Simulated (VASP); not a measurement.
Wanted: the native input for a VASP 6.6.1 run.

| Quantity | Value |
| --- | --- |
| Task | single point |
| Functional | PBE |
| Potentials or basis | VASP PAW PBE potentials, release 64 (Al, N) |
| Cutoff | 600 eV |
| k mesh | 6 × 6 × 2 |
| Occupations | gaussian, width 0.01 eV |
| Spin | no spin polarisation |
| Dipole correction | no |
| Further INCAR settings | ALGO = Normal; EDIFF = 1e-06; NBANDS = 16 |

The structure of AlN lies in POSCAR:

```
AlN
1.0
    3.1066945025      0.0000000000      0.0000000000
   -1.5533472512      2.6904763609      0.0000000000
    0.0000000000      0.0000000000      4.9785885509
Al N
2 2
Direct
    0.3333333333      0.6666666667     -0.0007956041
    0.6666666667      0.3333333333      0.4992043959
    0.3333333333      0.6666666667      0.3807956041
    0.6666666667      0.3333333333      0.8807956041
```

These files were run (other wordings do the same):

INCAR

```
ALGO = Normal
EDIFF = 1E-6
ENCUT = 600
GGA = PE
GGA_COMPAT = False
ISIF = 2
ISMEAR = 0
LASPH = True
LCHARG = False
LREAL = False
LWAVE = False
NBANDS = 16
NELM = 120
PREC = Accurate
SIGMA = 0.01
```

KPOINTS

```
k-points
0
Gamma
  6 6 2
```

Potentials or basis: VASP PAW PBE potentials, release 64 (Al, N).

Run with:

```console
$ cat potpaw_PBE.64/Al/POTCAR potpaw_PBE.64/N/POTCAR > POTCAR
$ mpirun -np 1 vasp_std > vasp.out
```

Results of the run:

```json
{
  "Pressure": "4.2 GPa",
  "Largest force": "0.011 eV/Å",
  "Band gap on the k mesh": "4.24 eV"
}
```

Caveat: the k points lie up to 0.63 Å⁻¹ apart.

It took 12 s on 1 thread of Intel(R) Xeon(R) Platinum 8259CL CPU @ 2.50GHz (Skylake/Cascade Lake), on a shared host, peak memory 0.17 GiB.
